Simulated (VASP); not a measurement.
# GaN (R3m) in VASP: settings compared, part 2 of 2

VASP 6.6.1. Earlier steps stand in the parts before.

### Step 3. Single point, r2SCAN, non-collinear spin, zero start, spin-orbit coupling (epitaxial 111 strain +3.0%)

POSCAR

```
GaN
1.0
   -0.0633654888      2.2530556285      2.2530556285
    2.2530556285     -0.0633654888      2.2530556285
    2.2530556285      2.2530556285     -0.0633654888
Ga N
1 1
Direct
   -0.0018114739     -0.0018114739     -0.0018114739
    0.2518114739      0.2518114739      0.2518114739
```

INCAR.step1

```
SYSTEM = GaN
PREC = Accurate ; ENCUT = 520
ISMEAR = -1 ; SIGMA = 0.02
LREAL = .FALSE. ; LASPH = .TRUE.
NELM = 150 ; MAGMOM = 0 0 0 0 0 0
LSORBIT = .TRUE. ; GGA_COMPAT = .FALSE.
NBANDS = 30 ; GGA = PE
ALGO = Normal ; EDIFF = 1E-4
LWAVE = .TRUE. ; LCHARG = .FALSE.
```

INCAR.step2

```
SYSTEM = GaN
PREC = Accurate ; ENCUT = 520
EDIFF = 1E-7 ; ISMEAR = -1
SIGMA = 0.02 ; LREAL = .FALSE.
LASPH = .TRUE. ; NELM = 150
ALGO = Normal ; ISIF = 2
LWAVE = .FALSE. ; LCHARG = .TRUE.
MAGMOM = 0 0 0 0 0 0 ; LORBIT = 11
LSORBIT = .TRUE. ; GGA_COMPAT = .FALSE.
LORBMOM = .TRUE. ; METAGGA = R2SCAN
LMIXTAU = .TRUE. ; LVHAR = .TRUE.
NBANDS = 30 ; ISTART = 1
```

KPOINTS

```
Automatic mesh
0
G
  10 10 10
  0 0 0
```

Potentials or basis: VASP PAW PBE potentials, release 64 (Ga_d, N).

On the command line:

```
$ cat potpaw_PBE.64/Ga_d/POTCAR potpaw_PBE.64/N/POTCAR > POTCAR
$ cp INCAR.step1 INCAR
$ mpirun -np 1 vasp_ncl > vasp.out
$ cp INCAR.step2 INCAR
$ mpirun -np 1 vasp_ncl > vasp.out
```

OUTCAR:

```text
SYSTEM = GaN
   PREC = Accurate
   ENCUT = 520
   EDIFF = 1E-7
   ISMEAR = -1
   LREAL = .FALSE.
   LASPH = .TRUE.
   NELM = 150
   ISIF = 2
   LORBIT = 11
   LSORBIT = .TRUE.
   METAGGA = R2SCAN
   ISTART = 1

 ion  position               nearest neighbor table
   1  0.998  0.998  0.998-   2 1.95   2 1.99   2 1.99   2 1.99
   2  0.252  0.252  0.252-   1 1.95   1 1.99   1 1.99   1 1.99

  LATTYP: Found a trigonal (rhomboedric) cell.
 ALAT       =     3.1869318341
 COS(alpha) =     0.4716892081

  Lattice vectors:

 A1 = (  -0.0633654888,   2.2530556285,   2.2530556285)
 A2 = (   2.2530556285,  -0.0633654888,   2.2530556285)
 A3 = (   2.2530556285,   2.2530556285,  -0.0633654888)

Analysis of symmetry for initial positions (statically):
=====================================================================
 Subroutine PRICEL returns:
 Original cell was already a primitive cell.

 Routine SETGRP: Setting up the symmetry group for a
 trigonal (rhombohedral) supercell.

 Subroutine GETGRP returns: Found  6 space group operations
 (whereof  6 operations were pure point group operations)
 out of a pool of 12 trial point group operations.

The static configuration has the point symmetry C_3v.

Analysis of symmetry for dynamics (positions and initial velocities):
[... 1051 lines left out ...]
     0.0000000     0.0000000     0.0000000     0.0000000     0.0000000     0.0000000     0.0000000
     0.0000000     0.0000000     0.0000000     0.0000000     0.0000000     0.0000000     0.0000000
     0.0000000     0.0000000     0.0000000     0.0000000     0.0000000     0.0000000     0.0000000

 Ion:    2  E_soc:     -0.0000899
 l=   1
     0.0000000    -0.0000150    -0.0000150
    -0.0000150     0.0000000    -0.0000150
    -0.0000150    -0.0000150     0.0000000
 l=   2
     0.0000000     0.0000000     0.0000000     0.0000000     0.0000000
     0.0000000     0.0000000     0.0000000     0.0000000     0.0000000
     0.0000000     0.0000000     0.0000000     0.0000000     0.0000000
     0.0000000     0.0000000     0.0000000     0.0000000     0.0000000
     0.0000000     0.0000000     0.0000000     0.0000000     0.0000000
 l=   3
     0.0000000     0.0000000     0.0000000     0.0000000     0.0000000     0.0000000     0.0000000
     0.0000000     0.0000000     0.0000000     0.0000000     0.0000000     0.0000000     0.0000000
     0.0000000     0.0000000     0.0000000     0.0000000     0.0000000     0.0000000     0.0000000
     0.0000000     0.0000000     0.0000000     0.0000000     0.0000000     0.0000000     0.0000000
     0.0000000     0.0000000     0.0000000     0.0000000     0.0000000     0.0000000     0.0000000
     0.0000000     0.0000000     0.0000000     0.0000000     0.0000000     0.0000000     0.0000000
     0.0000000     0.0000000     0.0000000     0.0000000     0.0000000     0.0000000     0.0000000

 total charge

# of ion       s       p       d       tot
------------------------------------------
    1        0.750   0.831  10.164  11.745
    2        1.233   2.506   0.000   3.739
--------------------------------------------------
tot          1.983   3.337  10.164  15.484

 magnetization (x)

# of ion       s       p       d       tot
------------------------------------------
    1        0.000  -0.000   0.000  -0.000
    2       -0.000  -0.000   0.000  -0.000
--------------------------------------------------
tot         -0.000  -0.000   0.000  -0.000

 magnetization (y)

# of ion       s       p       d       tot
------------------------------------------
    1        0.000   0.000  -0.000   0.000
    2        0.000   0.000   0.000   0.000
--------------------------------------------------
tot          0.000   0.000  -0.000   0.000

 magnetization (z)

# of ion       s       p       d       tot
------------------------------------------
    1        0.000   0.000  -0.000   0.000
    2       -0.000   0.000   0.000   0.000
--------------------------------------------------
tot         -0.000   0.000  -0.000   0.000
```

OUTCAR.step1:

```text
SYSTEM = GaN
   PREC = Accurate
   ENCUT = 520
   ISMEAR = -1
   LREAL = .FALSE.
   LASPH = .TRUE.
[... 1077 lines left out ...]
     0.0000000     0.0000000     0.0000000     0.0000000     0.0000000     0.0000000     0.0000000
     0.0000000     0.0000000     0.0000000     0.0000000     0.0000000     0.0000000     0.0000000
     0.0000000     0.0000000     0.0000000     0.0000000     0.0000000     0.0000000     0.0000000
     0.0000000     0.0000000     0.0000000     0.0000000     0.0000000     0.0000000     0.0000000
     0.0000000     0.0000000     0.0000000     0.0000000     0.0000000     0.0000000     0.0000000
     0.0000000     0.0000000     0.0000000     0.0000000     0.0000000     0.0000000     0.0000000

=======================================================================

 ========================================================
```

OSZICAR.step1:

```text
N       E                     dE             d eps       ncg     rms          rms(c)
DAV:   1     0.143034535563E+03    0.14303E+03   -0.84946E+03 15962   0.217E+03
DAV:   2     0.581698850381E+01   -0.13722E+03   -0.12649E+03 13636   0.487E+02
DAV:   3    -0.134046667249E+02   -0.19222E+02   -0.18864E+02 15214   0.131E+02
DAV:   4    -0.140604106856E+02   -0.65574E+00   -0.65431E+00 15226   0.268E+01
DAV:   5    -0.140729217533E+02   -0.12511E-01   -0.12510E-01 15238   0.371E+00    0.757E+00
DAV:   6    -0.121123012610E+02    0.19606E+01   -0.37388E+00 21880   0.412E+01    0.240E+00
DAV:   7    -0.121409483270E+02   -0.28647E-01   -0.52001E-01 14220   0.783E+00    0.181E+00
DAV:   8    -0.121433788020E+02   -0.24305E-02   -0.91186E-02 19806   0.406E+00    0.114E+00
DAV:   9    -0.121321507194E+02    0.11228E-01   -0.23455E-02 20132   0.336E+00    0.304E-01
DAV:  10    -0.121327307444E+02   -0.58002E-03   -0.31115E-03 17110   0.702E-01    0.240E-01
DAV:  11    -0.121326325454E+02    0.98199E-04   -0.36975E-04 18752   0.560E-01
   1 F= -.12132633E+02 E0= -.12132633E+02  d E =-.165264E-12  mag=     0.0000    -0.0000    -0.0000
```

It took 61 min on 1 thread of Oxide Virtual Turin-like, shared host; peak memory 0.34 GiB.

Results:

* Free energy: -21.8537 eV
* Pressure: -7.3 GPa
* Largest force: 0.017 eV/Å
* Net moment: 0.00 μB per cell
* Valence electrons inside the program's atomic spheres: Ga 11.74; N 3.74

Forces on the atoms (eV/Å):
```
Ga  -0.010 -0.010 -0.010
N    0.010  0.010  0.010
```

Moments on the atoms (μB; x, y, z):
```
Ga  0.00 0.00 0.00
N   0.00 0.00 0.00
```

Caveat: the cell differs from its parent crystal (epitaxial 111 strain +3.0%); the cell stands under tension; the structure was generated, so it needn't be the stable form of GaN; the PAW data sets were made with another functional, which shifts forces and pressure a little.

### Step 4. Single point, r2SCAN, non-collinear spin, zero start, spin-orbit coupling (epitaxial 111 strain +4.0%)

POSCAR

```
GaN
1.0
   -0.0841429794      2.2547676633      2.2547676633
    2.2547676633     -0.0841429794      2.2547676633
    2.2547676633      2.2547676633     -0.0841429794
Ga N
1 1
Direct
   -0.0022964890     -0.0022964890     -0.0022964890
    0.2522964890      0.2522964890      0.2522964890
```

INCAR.step1

```
PREC = Accurate ; ENCUT = 520
ISMEAR = -1 ; SIGMA = 0.02
LREAL = F ; LASPH = T
NELM = 150 ; MAGMOM = 0 0 0 0 0 0
LSORBIT = T ; GGA_COMPAT = F
NBANDS = 30 ; GGA = PE
ALGO = Normal ; EDIFF = 1E-4
LWAVE = T ; LCHARG = F
```

INCAR.step2

```
PREC = Accurate ; ENCUT = 520
EDIFF = 1E-6 ; ISMEAR = -1
SIGMA = 0.02 ; LREAL = F
LASPH = T ; NELM = 150
ALGO = Normal ; ISIF = 2
LWAVE = F ; LCHARG = T
MAGMOM = 0 0 0 0 0 0 ; LORBIT = 11
LSORBIT = T ; GGA_COMPAT = F
LORBMOM = T ; METAGGA = R2SCAN
LMIXTAU = T ; LVHAR = T
NBANDS = 30 ; ISTART = 1
```

KPOINTS

```
Automatic mesh
0
Gamma
  10 10 10
```

Potentials or basis: VASP PAW PBE potentials, release 64 (Ga_d, N).

On the command line:

```
$ cat potpaw_PBE.64/Ga_d/POTCAR potpaw_PBE.64/N/POTCAR > POTCAR
$ cp INCAR.step1 INCAR
$ mpirun -np 1 vasp_ncl > vasp.out
$ cp INCAR.step2 INCAR
$ mpirun -np 1 vasp_ncl > vasp.out
```

OUTCAR:

```text
PREC = Accurate
   ENCUT = 520
   EDIFF = 1E-6
   ISMEAR = -1
   LREAL = F
   LASPH = T
   NELM = 150
   ISIF = 2
   LORBIT = 11
   LSORBIT = T
   METAGGA = R2SCAN
   ISTART = 1

 ion  position               nearest neighbor table
   1  0.998  0.998  0.998-   2 1.95   2 2.00   2 2.00   2 2.00
   2  0.252  0.252  0.252-   1 1.95   1 2.00   1 2.00   1 2.00

  LATTYP: Found a trigonal (rhomboedric) cell.
 ALAT       =     3.1898329850
 COS(alpha) =     0.4623602495

  Lattice vectors:
[... 1085 lines left out ...]
     0.0000000     0.0000000     0.0000000     0.0000000     0.0000000
     0.0000000     0.0000000     0.0000000     0.0000000     0.0000000
     0.0000000     0.0000000     0.0000000     0.0000000     0.0000000
 l=   3
     0.0000000     0.0000000     0.0000000     0.0000000     0.0000000     0.0000000     0.0000000
     0.0000000     0.0000000     0.0000000     0.0000000     0.0000000     0.0000000     0.0000000
     0.0000000     0.0000000     0.0000000     0.0000000     0.0000000     0.0000000     0.0000000
     0.0000000     0.0000000     0.0000000     0.0000000     0.0000000     0.0000000     0.0000000
     0.0000000     0.0000000     0.0000000     0.0000000     0.0000000     0.0000000     0.0000000
     0.0000000     0.0000000     0.0000000     0.0000000     0.0000000     0.0000000     0.0000000
     0.0000000     0.0000000     0.0000000     0.0000000     0.0000000     0.0000000     0.0000000

 total charge

# of ion       s       p       d       tot
------------------------------------------
    1        0.748   0.813  10.155  11.716
    2        1.234   2.494   0.000   3.728
--------------------------------------------------
tot          1.982   3.307  10.155  15.444

 magnetization (x)

# of ion       s       p       d       tot
------------------------------------------
    1       -0.000   0.000   0.000   0.000
    2        0.000  -0.000   0.000  -0.000
--------------------------------------------------
tot          0.000  -0.000   0.000  -0.000

 magnetization (y)

# of ion       s       p       d       tot
------------------------------------------
    1       -0.000   0.000   0.000  -0.000
    2        0.000   0.000   0.000   0.000
--------------------------------------------------
tot         -0.000   0.000   0.000   0.000

 magnetization (z)

# of ion       s       p       d       tot
------------------------------------------
    1        0.000   0.000   0.000   0.000
    2        0.000   0.000   0.000   0.000
--------------------------------------------------
tot          0.000   0.000   0.000   0.000
```

OUTCAR.step1:

```text
PREC = Accurate
   ENCUT = 520
   ISMEAR = -1
   LREAL = F
   LASPH = T
   NELM = 150
   LSORBIT = T
   GGA = PE
   EDIFF = 1E-4
[... 1074 lines left out ...]
     0.0000000     0.0000000     0.0000000     0.0000000     0.0000000     0.0000000     0.0000000
     0.0000000     0.0000000     0.0000000     0.0000000     0.0000000     0.0000000     0.0000000
     0.0000000     0.0000000     0.0000000     0.0000000     0.0000000     0.0000000     0.0000000
     0.0000000     0.0000000     0.0000000     0.0000000     0.0000000     0.0000000     0.0000000
     0.0000000     0.0000000     0.0000000     0.0000000     0.0000000     0.0000000     0.0000000

=======================================================================

 ========================================================
```

OSZICAR.step1:

```text
N       E                     dE             d eps       ncg     rms          rms(c)
DAV:   1     0.143031622348E+03    0.14303E+03   -0.85245E+03 15902   0.217E+03
DAV:   2     0.575795780125E+01   -0.13727E+03   -0.12666E+03 13624   0.484E+02
DAV:   3    -0.133622611783E+02   -0.19120E+02   -0.18768E+02 15102   0.131E+02
DAV:   4    -0.140157588947E+02   -0.65350E+00   -0.65206E+00 15148   0.268E+01
DAV:   5    -0.140284169192E+02   -0.12658E-01   -0.12657E-01 15340   0.374E+00    0.753E+00
DAV:   6    -0.120902746906E+02    0.19381E+01   -0.37780E+00 22008   0.409E+01    0.242E+00
DAV:   7    -0.121158507941E+02   -0.25576E-01   -0.50450E-01 14168   0.789E+00    0.180E+00
DAV:   8    -0.121179742049E+02   -0.21234E-02   -0.95327E-02 19666   0.396E+00    0.115E+00
DAV:   9    -0.121068647302E+02    0.11109E-01   -0.22909E-02 20146   0.325E+00    0.313E-01
DAV:  10    -0.121074464088E+02   -0.58168E-03   -0.32533E-03 17096   0.716E-01    0.250E-01
DAV:  11    -0.121073518439E+02    0.94565E-04   -0.37258E-04 18824   0.570E-01
   1 F= -.12107352E+02 E0= -.12107352E+02  d E =-.471078E-11  mag=     0.0000    -0.0000    -0.0000
```

Wall time 53 min (1 thread of Oxide Virtual Turin-like, shared host); peak memory 0.34 GiB.

Results:

```yaml
Free_energy: -21.8151 eV
Pressure: -9.4 GPa
Largest_force: 0.019 eV/Å
Net_moment: 0.00 μB per cell
Valence_electrons_inside_the_program's_atomic_spheres: Ga 11.72; N 3.73
```

Forces on the atoms (eV/Å):
```
Ga  -0.011 -0.011 -0.011
N    0.011  0.011  0.011
```

Stress tensor (GPa, compression positive):
```
-9.42  5.32  5.32
 5.32 -9.42  5.32
 5.32  5.32 -9.42
```

Moments on the atoms (μB; x, y, z):
```
Ga  0.00 0.00 0.00
N   0.00 0.00 0.00
```

Caveat: the cell differs from its parent crystal (epitaxial 111 strain +4.0%); the cell stands under tension; the structure was generated, so it needn't be the stable form of GaN; the PAW data sets were made with another functional, which shifts forces and pressure a little.

### Step 5. Overview

| level | spin | cell | k mesh | smearing | grid for exact exchange (PRECFOCK) | share of exact exchange | screening parameter | pressure (GPa) | moment (μB) | largest force (eV/Å) |
| --- | --- | --- | --- | --- | --- | --- | --- | --- | --- | --- |
| HSE06 | off | a = 3.178 Å, angles 58.1°, 2 atoms, atomic positions A | 6 × 6 × 6 | gaussian 0.01 eV | Normal | 0.25 | 0.2079 1/Å | 10.2 | - | 0.01 |
| r2SCAN | non-collinear, zero start, SOC | a = 3.187 Å, angles 61.9°, 2 atoms, atomic positions B | 10 × 10 × 10 | fermi-dirac 0.02 eV | - | - | - | -7.3 | 0.00 | 0.02 |
| r2SCAN | non-collinear, zero start, SOC | a = 3.190 Å, angles 62.5°, 2 atoms, atomic positions B | 10 × 10 × 10 | fermi-dirac 0.02 eV | - | - | - | -9.4 | 0.00 | 0.02 |

Alike in all rows: task single point; potentials or basis VASP PAW PBE potentials, release 64 (Ga_d, N); cutoff (eV) 520.

Caveats: the structure was generated, so it needn't be the stable form of GaN; the PAW data sets were made with another functional, which shifts forces and pressure a little; the cell stands under tension (at least some runs); the cell stands under pressure (at least some runs).

Absolute energies hang on the potentials; compare differences alone.
